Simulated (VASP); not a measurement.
Here is a VASP 6.6.1 calculation.

The input INCAR:

```
PREC     = Accurate       # precision mode
ENCUT    = 750            # plane-wave cutoff, eV
EDIFF    = 1E-6           # SCF threshold, eV
ISMEAR   = 0              # smearing method
SIGMA    = 0.1            # smearing width, eV
LREAL    = False          # projectors in reciprocal space
LASPH    = True           # aspherical terms in the spheres
NELM     = 120            # most SCF steps
ALGO     = Normal         # electronic algorithm
ISIF     = 2              # what is computed and relaxed
LWAVE    = False          # write WAVECAR
LCHARG   = False          # write CHGCAR
GGA      = PE             # functional
NBANDS   = 31             # bands
GGA_COMPAT= False
```

File KPOINTS:

```
regular mesh
0
Gamma
  12 12 6
```

POSCAR

```
LiNbO
1.0
    3.4222803150     -0.0000000027      0.0000000000
   -1.7111401552      2.9637816930      0.0000000000
    0.0000000000      0.0000000000     10.4019183176
Li Nb O
2 2 2
Direct
    0.0000000000      0.0000000000      0.5000000000
    0.0000000000      0.0000000000      0.0000000000
    0.3333333333      0.6666666667      0.7500000000
    0.6666666667      0.3333333333      0.2500000000
    0.6666666667      0.3333333333      0.7500000000
    0.3333333333      0.6666666667      0.2500000000
```

Potentials or basis: VASP PAW PBE potentials, release 64 (Li_sv, Nb_sv, O).

Command:

```sh
$ cat potpaw_PBE.64/Li_sv/POTCAR potpaw_PBE.64/Nb_sv/POTCAR potpaw_PBE.64/O/POTCAR > POTCAR
$ mpirun -np 1 vasp_std > vasp.out
```

What does it give for the band gap on the k mesh?

Zero (bands 22 and 23 overlap by 1.53 eV).

Estimate the pressure.

-0.3 GPa.

Stress tensor (GPa, compression positive):
```
-0.33  0.00  0.00
 0.00 -0.33  0.00
 0.00  0.00 -0.14
```

Run time: the PBE single point behind this (6 atoms in its input) needed 9.4 min on one MPI rank of virtual AMD Turin. The host was shared, so the time is rough.
